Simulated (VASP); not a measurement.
# Ga2SeS3 (P3m1) in VASP: notebook, part 2 of 2

VASP 6.6.1.

## Step 4: Single point, PBE

File INCAR:

```
SYSTEM = Ga2SeS3
  ALGO = Normal
  EDIFF = 1E-6
  ENCUT = 520
  GGA = PE
  ISIF = 2
  ISMEAR = 0
  LASPH = .True.
  LCHARG = .True.
  LELF = .True.
  LREAL = .False.
  LVHAR = .True.
  LWAVE = .False.
  NBANDS = 62
  NELM = 80
  PREC = Accurate
  SIGMA = 0.2
```

File KPOINTS:

```
k-points
0
Gamma
  6 4 2
  0 0 0
```

File POSCAR:

```
Ga2SeS3
1.0
    3.5687126842      0.0000000000      0.0000000000
    0.0000000000      6.1811916867      0.0000000000
    0.0000000000      0.0000000000     14.7703114568
Ga Se S
4 2 6
Direct
    1.0000000000      0.3333333333      0.1169519434
    0.5000000000      0.8333333333      0.1169519434
    1.0000000000      0.3333333333      0.2841117602
    0.5000000000      0.8333333333      0.2841117602
    1.0000000000      0.0000000000      0.6334764542
    0.5000000000      0.5000000000      0.6334764542
    1.0000000000      0.0000000000      0.7718207971
    0.5000000000      0.5000000000      0.7718207971
    0.5000000000      0.1666666667      0.0419578455
    1.0000000000      0.6666666667      0.0419578455
    0.5000000000      0.1666666667      0.3596811996
    1.0000000000      0.6666666667      0.3596811996
```

Potentials or basis: VASP PAW PBE potentials, release 64 (Ga_d, Se, S).

Started as:

```sh
> cat potpaw_PBE.64/Ga_d/POTCAR potpaw_PBE.64/Se/POTCAR potpaw_PBE.64/S/POTCAR > POTCAR
> mpirun -np 1 vasp_std > vasp.out
```

OUTCAR:

```text
SYSTEM = Ga2SeS3
   EDIFF = 1E-6
   ENCUT = 520
   GGA = PE
   ISIF = 2
   ISMEAR = 0
   LASPH = .True.
   LREAL = .False.
   NELM = 80
   PREC = Accurate

 ion  position               nearest neighbor table
   1  0.000  0.333  0.117-   9 2.34   9 2.34  10 2.34   3 2.47
   2  0.500  0.833  0.117-  10 2.34  10 2.34   9 2.34   4 2.47
   3  0.000  0.333  0.284-  11 2.34  11 2.34  12 2.34   1 2.47
   4  0.500  0.833  0.284-  12 2.34  12 2.34  11 2.34   2 2.47
   5  0.000  0.000  0.633-   7 2.04
   6  0.500  0.500  0.633-   8 2.04
   7  0.000  0.000  0.772-   5 2.04
   8  0.500  0.500  0.772-   6 2.04
   9  0.500  0.167  0.042-   1 2.34   1 2.34   2 2.34
[... 1798 lines left out ...]
  energy-cutoff  :      520.00
  volume of cell :      325.82
      direct lattice vectors                 reciprocal lattice vectors
     3.568712684  0.000000000  0.000000000     0.280213088  0.000000000  0.000000000
     0.000000000  6.181191687  0.000000000     0.000000000  0.161781102  0.000000000
     0.000000000  0.000000000 14.770311457     0.000000000  0.000000000  0.067703379

 POSITION                                       TOTAL-FORCE (eV/Angst)
 -----------------------------------------------------------------------------------
      0.00000      2.06040      1.72742        -0.000000      0.000860      0.001621
      1.78436      5.15099      1.72742        -0.000000      0.000860      0.001621
      0.00000      2.06040      4.19642        -0.000000      0.000906     -0.001283
      1.78436      5.15099      4.19642         0.000000      0.000906     -0.001283
      0.00000      0.00000      9.35664        -0.000000      0.000167      0.030949
      1.78436      3.09060      9.35664        -0.000000      0.000167      0.030949
      0.00000      0.00000     11.40003        -0.000000      0.000069     -0.031698
      1.78436      3.09060     11.40003        -0.000000      0.000069     -0.031698
      1.78436      1.03020      0.61973        -0.000000     -0.000983     -0.005863
      0.00000      4.12079      0.61973        -0.000000     -0.000983     -0.005863
      1.78436      1.03020      5.31260        -0.000000     -0.001020      0.006274
      0.00000      4.12079      5.31260        -0.000000     -0.001020      0.006274
 -----------------------------------------------------------------------------------
    total drift:                                0.000000      0.000367      0.000172

  FREE ENERGIE OF THE ION-ELECTRON SYSTEM (eV)
  ---------------------------------------------------
  free  energy   TOTEN  =       -47.4711935522 eV

  energy  without entropy=      -47.4341692496  energy(sigma->0) =      -47.45268140
```

OSZICAR:

```text
N       E                     dE             d eps       ncg     rms          rms(c)
DAV:   1     0.105705850766E+04    0.10571E+04   -0.42646E+04  3286   0.194E+03
DAV:   2     0.148311134255E+03   -0.90875E+03   -0.87069E+03  3424   0.568E+02
DAV:   3    -0.315226869644E+02   -0.17983E+03   -0.17404E+03  3586   0.183E+02
DAV:   4    -0.482064573969E+02   -0.16684E+02   -0.16426E+02  4024   0.571E+01
DAV:   5    -0.487405198463E+02   -0.53406E+00   -0.53208E+00  3952   0.100E+01    0.185E+01
DAV:   6    -0.475948461811E+02    0.11457E+01   -0.22800E+00  4624   0.176E+01    0.119E+01
DAV:   7    -0.477279769134E+02   -0.13313E+00   -0.18164E+00  3680   0.120E+01    0.385E+00
DAV:   8    -0.474651129832E+02    0.26286E+00   -0.50090E-01  3994   0.641E+00    0.127E+00
DAV:   9    -0.474726011679E+02   -0.74882E-02   -0.21704E-01  3560   0.237E+00    0.744E-01
DAV:  10    -0.474711990707E+02    0.14021E-02   -0.27082E-02  4116   0.873E-01    0.408E-01
DAV:  11    -0.474711789535E+02    0.20117E-04   -0.48362E-03  3650   0.494E-01    0.237E-01
DAV:  12    -0.474713598831E+02   -0.18093E-03   -0.25965E-03  4318   0.128E+00    0.158E-01
DAV:  13    -0.474712590970E+02    0.10079E-03   -0.90399E-04  3906   0.448E-01    0.943E-02
DAV:  14    -0.474712160117E+02    0.43085E-04   -0.28915E-04  4150   0.292E-01    0.857E-02
DAV:  15    -0.474712119467E+02    0.40649E-05   -0.92196E-05  3838   0.114E-01    0.320E-02
DAV:  16    -0.474712031659E+02    0.87808E-05   -0.17109E-05  3868   0.501E-02    0.144E-02
DAV:  17    -0.474711936751E+02    0.94908E-05   -0.33597E-05  3502   0.658E-02    0.198E-02
DAV:  18    -0.474711935522E+02    0.12289E-06   -0.81414E-06  3326   0.296E-02
   1 F= -.47471194E+02 E0= -.47452681E+02  d E =-.370243E-01
```

Run time: 26 min. Hardware: 1 thread of Oxide Virtual Turin-like, shared host; peak memory 0.58 GiB.

What came out:

```yaml
Free_energy: -47.4712 eV
Pressure: -0.1 GPa
Largest_force: 0.032 eV/Å
Band_gap_on_the_k_mesh: zero (bands 50 and 51 overlap by 1.39 eV)
```

Forces on the atoms (eV/Å):
```
Ga   0.000  0.001  0.002
Ga   0.000  0.001  0.002
Ga   0.000  0.001 -0.001
Ga   0.000  0.001 -0.001
Se   0.000  0.000  0.031
Se   0.000  0.000  0.031
S    0.000  0.000 -0.032
S    0.000  0.000 -0.032
S    0.000 -0.001 -0.006
S    0.000 -0.001 -0.006
S    0.000 -0.001  0.006
S    0.000 -0.001  0.006
```

Stress tensor (GPa, compression positive):
```
-0.14  0.00  0.00
 0.00  0.03  0.00
 0.00  0.00 -0.08
```

Caveat: this functional lacks dispersion, which binds the layers, so the pressure and a relaxed spacing across them are unreliable.

## Step 5: Overview

| task | cell | k mesh | cutoff (eV) | smearing | gap on the mesh (eV) | pressure (GPa) | largest force (eV/Å) |
| --- | --- | --- | --- | --- | --- | --- | --- |
| relaxation of cell and atoms | relaxed from a = 3.650, b = 3.650, c = 11.200 Å, angles 90.0, 90.0, 120.0°, 6 atoms, atomic positions A | 4 × 4 × 1 | 500 | gaussian 0.15 eV | none | -0.1 | 0.03 |
| single point | a = 3.568, b = 3.568, c = 11.582 Å, angles 90.0, 90.0, 120.0°, 6 atoms, atomic positions B | 6 × 6 × 2 | 500 | gaussian 0.1 eV | none | 0.2 | 0.14 |
| single point | a = 3.569, b = 6.181, c = 14.770 Å, 12 atoms, atomic positions C | 6 × 4 × 2 | 520 | gaussian 0.2 eV | none | -0.1 | 0.03 |

Alike in all rows: level PBE; potentials or basis VASP PAW PBE potentials, release 64 (Ga_d, Se, S); no spin polarisation.

Caveats: some runs use coarse meshes; this functional lacks dispersion, which binds the layers, so the pressure and a relaxed spacing across them are unreliable (at least some runs).

Absolute energies hang on the potentials; compare differences alone.
